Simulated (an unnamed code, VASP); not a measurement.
**Two plane-wave programs on Co**

Contents of INCAR:

```
SYSTEM = Co
AGGAC    = 1.0          
AGGAX    = 1.0          
ALDAC    = 0.0          
ALDAX    = 1.0          
ALGO     = Normal         ! electronic algorithm
EDIFF    = 1E-6           ! SCF threshold, eV
ENCUT    = 520            ! plane-wave cutoff, eV
GGA      = B5             ! functional
ISIF     = 2              ! what is computed and relaxed
ISMEAR   = -1             ! smearing method
ISPIN    = 2              ! spin polarisation
LASPH    = .True.         ! aspherical terms in the spheres
LCHARG   = .False.        ! write CHGCAR
LMAXMIX  = 4              ! l up to which the mixer works
LORBIT   = 11             ! projections on sites
LREAL    = .False.        ! projectors in reciprocal space
LWAVE    = .False.        ! write WAVECAR
MAGMOM   = 1.693 1.739 1.739 ! initial moments
NBANDS   = 24             ! bands
NELM     = 150            ! most SCF steps
PREC     = Accurate       ! precision mode
SIGMA    = 0.05           ! smearing width, eV
```

Contents of KPOINTS:

```
k-points
0
Gamma
  12 12 17
  0 0 0
```

Contents of POSCAR:

```
Co
1.0
    3.9085704238      0.0000000000      0.0000000000
   -1.9542852119      3.3849212795      0.0000000000
    0.0000000000      0.0000000000      2.4117353349
Co
3
Direct
    0.0000000000      0.0000000000      0.0000000000
    0.3333333333      0.6666666667      0.5000000000
    0.6666666667      0.3333333333      0.5000000000
```

Input for the unnamed code:

```yaml
crystal:
  lattice:
    - [3.9085704238, 0.0, 0.0]
    - [-1.9542852119, 3.3849212795, 0.0]
    - [0.0, 0.0, 2.4117353349]
  atoms:
    - { symbol: Co, position: [0.0, 0.0, 0.0], spin: 1.693 }
    - { symbol: Co, position: [0.3333333333, 0.6666666667, 0.5], spin: 1.739 }
    - { symbol: Co, position: [0.6666666667, 0.3333333333, 0.5], spin: 1.739 }
hamiltonian:
  xc: blyp
  pseudopotentials:
    kind: paw
    paw:
      Co: "pseudopotentials/Co.paw"
basis:
  ecutwfc: 420
  fft_grid_basis: typed
kpoints:
  mp_grid: { grid: [12, 12, 17], shift: [0, 0, 0] }
magnetization:
  spin_polarized: true
scf:
  occupations: { method: fermi_dirac, width: 0.05 }
output:
  stress: true
```

Alike in both runs: task single point; functional BLYP; k mesh 12 × 12 × 17; occupations fermi-dirac, width 0.05 eV; collinear spin.

|  | VASP | unnamed code |
| --- | --- | --- |
| version | VASP 6.6.1 | unnamed code |
| potentials or method | VASP PAW PBE potentials, release 64 (Co) | plane waves (420 eV) with PAW, scalar-relativistic |
| plane-wave cutoff (eV) | 520 | 420 |
| valence electrons in the cell | 27 | 51 |

The unnamed code gave:

| Quantity | Value |
| --- | --- |
| pressure (GPa) | 18.5 |
| traceless stress, the component that is largest in VASP (GPa) | -0.53 |
| net moment per atom (μB) | 1.61 |
| size of the moment on the site where the two differ most (μB) | 1.63 |

Problem. Which values does VASP return?

Solution. Pressure (GPa): 17.9; traceless stress, the component that is largest in VASP (GPa): -0.51; net moment per atom (μB): 1.60; size of the moment on the site where the two differ most (μB): 1.57.

VASP's potentials were made for PBE, not for BLYP. Site moments also hang on the region over which each program counts them. VASP's potentials hold 27 valence electrons a cell and the unnamed code's 51, so a difference there can come from the potentials and not from the codes.
